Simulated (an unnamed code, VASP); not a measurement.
## Ga3N2: VASP beside the unnamed code

```xyz
5
Lattice="4.4626 0.0000 0.0000 0.0000 4.4626 0.0000 0.0000 0.0000 4.4626" Properties=species:S:1:pos:R:3 pbc="T T T"
Ga    0.0000    2.2313    2.2313
Ga    2.2313    0.0000    2.2313
Ga    2.2313    2.2313    0.0000
N     0.0000    0.0000    0.0000
N     2.2313    2.2313    2.2313
```

Alike in both runs: task relaxation of cell and atoms; functional PBE; k mesh 4 × 4 × 4; occupations gaussian, width 0.1 eV; no spin polarisation.

|  | VASP | unnamed code |
| --- | --- | --- |
| version | VASP 6.6.1 | unnamed code |
| potentials or method | VASP PAW PBE potentials, release 64 (Ga_d, N), cutoff 600 eV | scalar-relativistic, plane waves, PAW |
| valence electrons in the cell | 49 | 49 |

The unnamed code gave:

* gap on the k mesh at the Fermi level, each at its own relaxed structure (eV): none
* relaxed volume (Å³/atom): 14.60
* relaxed cell length with the largest relative difference (Å): 4.180

Task: Which values does VASP return?

Result: gap on the k mesh at the Fermi level, each at its own relaxed structure (eV): none; relaxed volume (Å³/atom): 14.61; relaxed cell length with the largest relative difference (Å): 4.180.

A gap of «none» marks a metal or a gap that the smearing closes.

Noted on VASP's run: the volume moved by over 15 %.

Time and hardware:

- unnamed code: 3.1 s of wall time on 1 thread of an AMD EPYC 9B45 (Zen 5), started by `dft run input.yaml --threads 1 --pin off --max-ram 2048MiB --backend cpu --events-out ev --progress --plain --runs-dir out`.

Each run was timed once on a shared host, so it is rough. The unnamed code's time covers its whole relaxation, of 6 steps. The unnamed code was a development build. These times show the scale of the cost.
